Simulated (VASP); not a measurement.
# CaTiS2 in VASP: further runs, part 2 of 2

VASP 6.6.1. Earlier steps stand in the parts before.

### 3 Single point, PBE

This run uses another cell than the first one, of 19.57 Å³/atom, 1.020 times its volume.

Contents of INCAR:

```
SYSTEM = CaTiS2
ALGO     = Normal         ! electronic algorithm
EDIFF    = 1E-7           ! SCF threshold, eV
ENCUT    = 520            ! plane-wave cutoff, eV
GGA      = PE             ! functional
ISIF     = 2              ! what is computed and relaxed
ISMEAR   = -1             ! smearing method
LASPH    = .TRUE.         ! aspherical terms in the spheres
LCHARG   = .FALSE.        ! write CHGCAR
LREAL    = .FALSE.        ! projectors in reciprocal space
LWAVE    = .FALSE.        ! write WAVECAR
NBANDS   = 25             ! bands
NELM     = 60             ! most SCF steps
PREC     = Accurate       ! precision mode
SIGMA    = 0.05           ! smearing width, eV
```

Contents of KPOINTS:

```
k-points
0
G
  8 8 4
  0 0 0
```

Contents of POSCAR:

```
CaTiS2
1.0
    3.6931057479      0.0000000000      0.0000000000
   -1.8465528739      3.1983233966      0.0000000000
    0.0000000000      0.0000000000      6.6275842664
Ti Ca S
1 1 2
Direct
    0.0000000000      0.0000000000      0.0000000000
    0.0000000000      0.0000000000      0.5000000000
    0.6666666667      0.3333333333      0.2196630000
    0.3333333333      0.6666666667      0.7803370000
```

Potentials or basis: VASP PAW PBE potentials, release 64 (Ti_sv, Ca_sv, S).

Run with:

```sh
$ cat potpaw_PBE.64/Ti_sv/POTCAR potpaw_PBE.64/Ca_sv/POTCAR potpaw_PBE.64/S/POTCAR > POTCAR
$ mpirun -np 1 vasp_std > vasp.out
```

OUTCAR:

```text
SYSTEM = CaTiS2
   EDIFF = 1E-7
   ENCUT = 520
   GGA = PE
   ISIF = 2
   ISMEAR = -1
   LASPH = .TRUE.
   LREAL = .FALSE.
   NELM = 60
   PREC = Accurate

 ion  position               nearest neighbor table
   1  0.000  0.000  0.000-   3 2.58   4 2.58   3 2.58   4 2.58   3 2.58   4 2.58
   2  0.000  0.000  0.500-   3 2.83   4 2.83   3 2.83   4 2.83   3 2.83   4 2.83
   3  0.667  0.333  0.220-   1 2.58   1 2.58   1 2.58   2 2.83   2 2.83   2 2.83
   4  0.333  0.667  0.780-   1 2.58   1 2.58   1 2.58   2 2.83   2 2.83   2 2.83

  LATTYP: Found a hexagonal cell.
 ALAT       =     3.6931057479
 C/A-ratio  =     1.7945828576

  Lattice vectors:

 A1 = (   3.6931057479,   0.0000000000,   0.0000000000)
 A2 = (  -1.8465528739,   3.1983233966,   0.0000000000)
 A3 = (   0.0000000000,   0.0000000000,   6.6275842664)

Analysis of symmetry for initial positions (statically):
=====================================================================
 Subroutine PRICEL returns:
 Original cell was already a primitive cell.

 Routine SETGRP: Setting up the symmetry group for a
 hexagonal supercell.

 Subroutine GETGRP returns: Found 12 space group operations
 (whereof 12 operations were pure point group operations)
 out of a pool of 24 trial point group operations.

The static configuration has the point symmetry D_3d.

Analysis of symmetry for dynamics (positions and initial velocities):
=====================================================================
 Subroutine PRICEL returns:
 Original cell was already a primitive cell.

 Routine SETGRP: Setting up the symmetry group for a
 hexagonal supercell.

 Subroutine GETGRP returns: Found 12 space group operations
 (whereof 12 operations were pure point group operations)
 out of a pool of 24 trial point group operations.

The dynamic configuration has the point symmetry D_3d.

 Subroutine INISYM returns: Found 12 space group operations
 (whereof 12 operations are pure point group operations),
 and found     1 'primitive' translations

----------------------------------------------------------------------------------------

                                     Primitive cell

  volume of cell :      78.2833

  direct lattice vectors                    reciprocal lattice vectors
     3.693105748  0.000000000  0.000000000     0.270774808  0.156331908  0.000000000
    -1.846552874  3.198323397  0.000000000     0.000000000  0.312663817  0.000000000
     0.000000000  0.000000000  6.627584266     0.000000000  0.000000000  0.150884539

  length of vectors
     3.693105748  3.693105748  6.627584266     0.312663817  0.312663817  0.150884539

  position of ions in fractional coordinates (direct lattice)
     0.000000000  0.000000000  0.000000000
     0.000000000  0.000000000  0.500000000
     0.666666667  0.333333333  0.219663000
     0.333333333  0.666666667  0.780337000

  ion indices of the primitive-cell ions
   primitive index   ion index
                 1           1
                 2           2
                 3           3
                 4           4

----------------------------------------------------------------------------------------

 KPOINTS: k-points

Automatic generation of k-mesh.
 Grid dimensions read from file:
 generate k-points for:    8    8    4

 Generating k-lattice:

  Cartesian coordinates                     Fractional coordinates (reciprocal lattice)
     0.033846851  0.019541489  0.000000000     0.125000000 -0.000000000  0.000000000
     0.000000000  0.039082977  0.000000000     0.000000000  0.125000000  0.000000000
     0.000000000  0.000000000  0.037721135     0.000000000  0.000000000  0.250000000

  Length of vectors
     0.039082977  0.039082977  0.037721135

  Shift w.r.t. Gamma in fractional coordinates (k-lattice)
     0.000000000  0.000000000  0.000000000

 Subroutine IBZKPT returns following result:
 ===========================================

 Found     35 irreducible k-points:

 Following reciprocal coordinates:
            Coordinates               Weight
  0.000000  0.000000  0.000000      1.000000
  0.125000 -0.000000  0.000000      6.000000
  0.250000 -0.000000  0.000000      6.000000
  0.375000 -0.000000  0.000000      6.000000
  0.500000 -0.000000  0.000000      3.000000
  0.125000  0.125000  0.000000      6.000000
[... 16 lines left out ...]
 -0.125000  0.500000  0.250000     12.000000
  0.250000  0.250000  0.250000     12.000000
 [... further k-points ...]
   k-points           NKPTS =     35   k-points in BZ     NKDIM =     35   number of bands    NBANDS=     25
   number of dos      NEDOS =    301   number of ions     NIONS =      4
   total plane-waves  NPLWV =  39200
   dimension x,y,z NGX =    28 NGY =   28 NGZ =   50
   dimension x,y,z NGXF=    56 NGYF=   56 NGZF=  100
   ions per type =               1   1   2
   NGX,Y,Z   is equivalent  to a cutoff of  12.60, 12.60, 12.54 a.u.
   NGXF,Y,Z  is equivalent  to a cutoff of  25.21, 25.21, 25.08 a.u.
 SYSTEM =  CaTiS2
   PREC   = accura    normal or accurate (medium, high low for compatibility)
   ISTART =      0    job   : 0-new  1-cont  2-samecut
   ICHARG =      2    charge: 1-file 2-atom 10-const
   ISPIN  =      1    spin polarized calculation?
   LNONCOLLINEAR =      F non collinear calculations
   LSORBIT =      F    spin-orbit coupling
   LASPH  =      T    aspherical Exc in radial PAW
   ENCUT  =  520.0 eV  38.22 Ry    6.18 a.u.   6.87  6.87 12.32*2*pi/ulx,y,z
   NELM   =     60;   NELMIN=  2; NELMDL= -5     # of ELM steps
   EDIFF  = 0.1E-06   stopping-criterion for ELM
   LREAL  =      F    real-space projection
   EDIFFG = 0.1E-05   stopping-criterion for IOM
   NSW    =      0    number of steps for IOM
   IBRION =     -1    ionic relax: 0-MD 1-quasi-New 2-CG
   NFREE  =      0    steps in history (QN), initial steepest desc. (CG)
   ISIF   =      2    stress and relaxation
   ISYM   =      2    0-nonsym 1-usesym 2-fastsym
   POTIM  = 0.5000    time-step for ionic-motion
   TEBEG  =    0.0;   TEEND  =   0.0 temperature during run
   PSTRESS=    0.0 pullay stress
   NELECT =      34.0000    total number of electrons
   NUPDOWN=      -1.0000    fix difference up-down
   EMIN   =  10.00;   EMAX   =-10.00  energy-range for DOS
   EFERMI =   0.00;   METHOD = LEGACY
   ISMEAR =    -1;   SIGMA  =   0.05  broadening in eV -4-tet -1-fermi 0-gaus
   EFERMI_NEDOS =   21; number of points for ismear=-14 and -15
   IALGO  =     38    algorithm
   IMIX   =      4    mixing-type and parameters
     AMIX     =   0.40;   BMIX     =  1.00
     AMIX_MAG =   1.60;   BMIX_MAG =  1.00
  volume/ion in A,a.u.               =      19.57       132.07
  Fermi-wavevector in a.u.,A,eV,Ry     =   1.239780  2.342845 20.912900  1.537055
  Thomas-Fermi vector in A             =   2.374249
   LORBIT       =      0    0 simple, 1 ext, 2 COOP (PROOUT), +10 PAW based schemes
   GGA     = PE    functional components
   LHFCALC =     F    Hartree Fock is set to
   AEXX    =    0.0000 exact exchange contribution
   IVDW    =     0    specifies the selected vdW correction
   LEPSILON=     F    determine dielectric tensor
   LRPA    =     F    only Hartree local field effects (RPA)
 non-spin polarized calculation
  energy-cutoff  :      520.00
  volume of cell :       78.28
 maximum number of plane-waves:      2122
 NGX is ok and might be reduce to    28
   NGX = 13   NGY = 13   NGZ = 25

 number of electron      34.0000000 magnetization

 Free energy of the ion-electron system (eV)
  ---------------------------------------------------
  ext. energy  EPLUGINS =         0.00000000
  ---------------------------------------------------
  free energy    TOTEN  =       -24.18706528 eV

  energy without entropy =      -24.15813600  energy(sigma->0) =      -24.17260064

 E-fermi :   6.9755     XC(G=0): -10.1727

 val. band max:        6.9538794516   @ k =   0.2500   0.2500   0.2500
 cond. band min:       6.9920401184   @ k =   0.0000   0.1250   0.2500
 fundamental gap:      0.0381606668
 Fermi energy:         6.9754818529

 k-point     1 :       0.0000    0.0000    0.0000
  band No.  band energies     occupation
      1     -50.8599      2.00000
      2     -34.5258      2.00000
      3     -27.1851      2.00000
      4     -27.1851      2.00000
      5     -26.9747      2.00000
      6     -15.5793      2.00000
[... 17 lines left out ...]
     24      10.2486      0.00000
     25      10.4998      0.00000
[... 621 lines left out ...]
      3     -27.2297      2.00000
      4     -27.2086      2.00000
      5     -26.9636      2.00000
      6     -15.7343      2.00000
[... 17 lines left out ...]
     24      10.9006      0.00000
     25      11.4123      0.00000

 [... further k-points ...]
[... 5 lines left out ...]
  --------------------------------------------------------------------------------------
  -------------------------------------------------------------------------------------
  Total       -1.2490706     -1.2490706     -1.5459486     -0.0000000      0.0000000     -0.0000000
  in kB      -25.5639635    -25.5639635    -31.6399842     -0.0000000      0.0000000     -0.0000000
  external PRESSURE =     -27.5893037 kB  Pullay stress =       0.0000000 kB

 VOLUME and BASIS-vectors are now :
 -----------------------------------------------------------------------------
  energy-cutoff  :      520.00
  volume of cell :       78.28
      direct lattice vectors                 reciprocal lattice vectors
     3.693105748  0.000000000  0.000000000     0.270774808  0.156331908  0.000000000
    -1.846552874  3.198323397  0.000000000     0.000000000  0.312663817  0.000000000
     0.000000000  0.000000000  6.627584266     0.000000000  0.000000000  0.150884539

 POSITION                                       TOTAL-FORCE (eV/Angst)
 -----------------------------------------------------------------------------------
      0.00000      0.00000      0.00000         0.000000      0.000000      0.000000
      0.00000      0.00000      3.31379         0.000000      0.000000      0.000000
      1.84655      1.06611      1.45584        -0.000000      0.000000     -0.050752
     -0.00000      2.13222      5.17175        -0.000000     -0.000000      0.050752
 -----------------------------------------------------------------------------------
    total drift:                               -0.000000      0.000000      0.000000

  FREE ENERGIE OF THE ION-ELECTRON SYSTEM (eV)
  ---------------------------------------------------
  free  energy   TOTEN  =       -24.1870652843 eV

  energy  without entropy=      -24.1581359963  energy(sigma->0) =      -24.17260064
```

Wall time 54 s (1 thread of Intel Xeon Platinum 8488C (Sapphire Rapids), shared host); peak memory 0.23 GiB.

Results:

```yaml
Free_energy: -24.1871 eV
Pressure: -2.8 GPa
Largest_force: 0.051 eV/Å
Band_gap_on_the_k_mesh: zero (band 17 reaches 7.05 eV, above the bottom of band 18 at 6.81 eV)
```

Forces in eV/Å, atoms in the order of the input:
```
Ti   0.000  0.000  0.000
Ca   0.000  0.000  0.000
S    0.000  0.000 -0.051
S    0.000  0.000  0.051
```

### 4 Single point, PBE

This run uses another cell than the first one, of 19.95 Å³/atom, 1.039 times its volume.

Contents of INCAR:

```
PREC = Accurate
ENCUT = 520
EDIFF = 1E-7
ISMEAR = -1
SIGMA = 0.05
LREAL = False
LASPH = True
NELM = 80
ALGO = Normal
ISIF = 2
LWAVE = False
LCHARG = False
GGA = PE
NBANDS = 25
```

Contents of KPOINTS:

```
regular mesh
0
Gamma
  8 8 4
```

Contents of POSCAR:

```
CaTiS2
1.0
    3.7166293487      0.0000000000      0.0000000000
   -1.8583146743      3.2186954324      0.0000000000
    0.0000000000      0.0000000000      6.6697993171
Ti Ca S
1 1 2
Direct
    0.0000000000      0.0000000000      0.0000000000
    0.0000000000      0.0000000000      0.5000000000
    0.6666666667      0.3333333333      0.2196630000
    0.3333333333      0.6666666667      0.7803370000
```

Run with:

```sh
$ cat potpaw_PBE.64/Ti_sv/POTCAR potpaw_PBE.64/Ca_sv/POTCAR potpaw_PBE.64/S/POTCAR > POTCAR
$ mpirun -np 1 vasp_std > vasp.out
```

It took 59 s on 1 thread of Intel Xeon Platinum 8488C (Sapphire Rapids), shared host; peak memory 0.23 GiB.

Results (log left out):

| Item | Value |
| --- | --- |
| Free energy | -24.1553 eV |
| Pressure | -4.1 GPa |
| Largest force | 0.072 eV/Å |
| Band gap on the k mesh | zero (band 17 reaches 6.87 eV, above the bottom of band 18 at 6.64 eV) |

Forces in eV/Å, atoms in the order of the input:
```
Ti   0.000  0.000  0.000
Ca   0.000  0.000  0.000
S    0.000  0.000 -0.072
S    0.000  0.000  0.072
```

Stress tensor (GPa, compression positive):
```
-3.80  0.00  0.00
 0.00 -3.80  0.00
 0.00  0.00 -4.69
```

Levels at points of the mesh, in eV from the Fermi level:
```csv
k point,band 14,band 15,band 16,band 17,band 18,band 19,band 20,band 21
"(0.00, 0.00, 0.00)",-2.93,-2.38,-2.38,-0.89,-0.16,-0.16,0.88,0.88
"(0.50, 0.00, 0.00)",-4.32,-4.11,-3.48,-1.07,0.63,0.71,0.95,1.56
"(0.00, 0.00, 0.50)",-3.83,-2.83,-2.83,-0.05,-0.05,0.14,1.37,1.77
"(0.50, 0.00, 0.50)",-4.24,-3.91,-3.71,-0.70,0.58,0.73,0.95,1.85
```

### 5 Single point, PBE (atoms moved at random)

Contents of INCAR:

```
SYSTEM = CaTiS2
PREC = Accurate
ENCUT = 520
EDIFF = 1E-6
ISMEAR = -1
SIGMA = 0.05
LREAL = .False.
LASPH = .True.
NELM = 60
ALGO = Normal
ISIF = 2
LWAVE = .False.
LCHARG = .False.
GGA = PE
NBANDS = 25
```

Contents of KPOINTS:

```
regular mesh
0
Gamma
  8 8 4
  0 0 0
```

Contents of POSCAR:

```
CaTiS2
1.0
    3.6451379062      0.0000000000      0.0000000000
   -1.8225689531      3.1567820271      0.0000000000
    0.0000000000      0.0000000000      6.5415020000
Ti Ca S
1 1 2
Direct
   -0.0068820000      0.0013060000      0.0014860000
   -0.0002990000      0.0008700000      0.5045340000
    0.6787160000      0.3383800000      0.2243790000
    0.3428630000      0.6695410000      0.7836090000
```

Run with:

```sh
$ cat potpaw_PBE.64/Ti_sv/POTCAR potpaw_PBE.64/Ca_sv/POTCAR potpaw_PBE.64/S/POTCAR > POTCAR
$ mpirun -np 1 vasp_std > vasp.out
```

It took 2.9 min on 1 thread of Intel Xeon Platinum 8488C (Sapphire Rapids), shared host; peak memory 0.37 GiB.

The run converged. Its results:

```yaml
Free_energy: -24.1933 eV
Pressure: 0.5 GPa
Largest_force: 0.438 eV/Å
Band_gap_on_the_k_mesh: zero (band 17 reaches 7.40 eV, above the bottom of band 18 at 7.16 eV)
```

Forces in eV/Å, atoms in the order of the input:
```
Ti   0.390  0.053  0.191
Ca   0.124  0.036 -0.085
S   -0.258 -0.047 -0.096
S   -0.255 -0.042 -0.010
```

Levels at points of the mesh, in eV from the Fermi level:
```tsv
k point	band 13	band 14	band 15	band 16	band 17	band 18	band 19	band 20	band 21	band 22
(0.00, 0.00, 0.00)	-4.18	-2.95	-2.38	-2.37	-0.98	-0.17	-0.17	0.90	0.91	2.16
(0.50, 0.00, 0.00)	-4.91	-4.40	-4.27	-3.53	-1.19	0.63	0.79	1.06	1.66	2.62
(0.00, 0.50, 0.00)	-4.89	-4.42	-4.24	-3.54	-1.17	0.62	0.79	1.06	1.65	2.62
(0.50, 0.50, 0.00)	-4.90	-4.41	-4.27	-3.52	-1.18	0.63	0.79	1.06	1.66	2.63
(0.00, 0.00, 0.50)	-3.97	-3.95	-2.88	-2.87	-0.06	-0.05	0.16	1.33	1.91	1.96
(0.50, 0.00, 0.50)	-4.42	-4.36	-4.04	-3.81	-0.77	0.52	0.81	1.06	2.01	2.56
(0.00, 0.50, 0.50)	-4.44	-4.36	-4.03	-3.79	-0.76	0.52	0.81	1.06	1.98	2.56
(0.50, 0.50, 0.50)	-4.44	-4.35	-4.06	-3.78	-0.76	0.53	0.81	1.06	2.00	2.56
```

Caveat: the cell differs from its parent crystal (atoms moved at random).

### 6 The runs side by side

| cell | gap on the mesh (eV) | pressure (GPa) | largest force (eV/Å) |
| --- | --- | --- | --- |
| a = 3.669, b = 3.669, c = 6.585 Å, angles 90.0, 90.0, 120.0°, 4 atoms | none | -1.3 | 0.03 |
| a = 3.693, b = 3.693, c = 6.628 Å, angles 90.0, 90.0, 120.0°, 4 atoms | none | -2.8 | 0.05 |
| a = 3.717, b = 3.717, c = 6.670 Å, angles 90.0, 90.0, 120.0°, 4 atoms | none | -4.1 | 0.07 |
| a = 3.645, b = 3.645, c = 6.542 Å, angles 90.0, 90.0, 120.0°, 4 atoms | none | 0.5 | 0.44 |

Alike in all rows: task single point; level PBE; potentials or basis VASP PAW PBE potentials, release 64 (Ti_sv, Ca_sv, S); no spin polarisation; k mesh 8 × 8 × 4; cutoff (eV) 520; smearing fermi-dirac 0.05 eV.

Absolute energies hang on the potentials; compare differences alone.
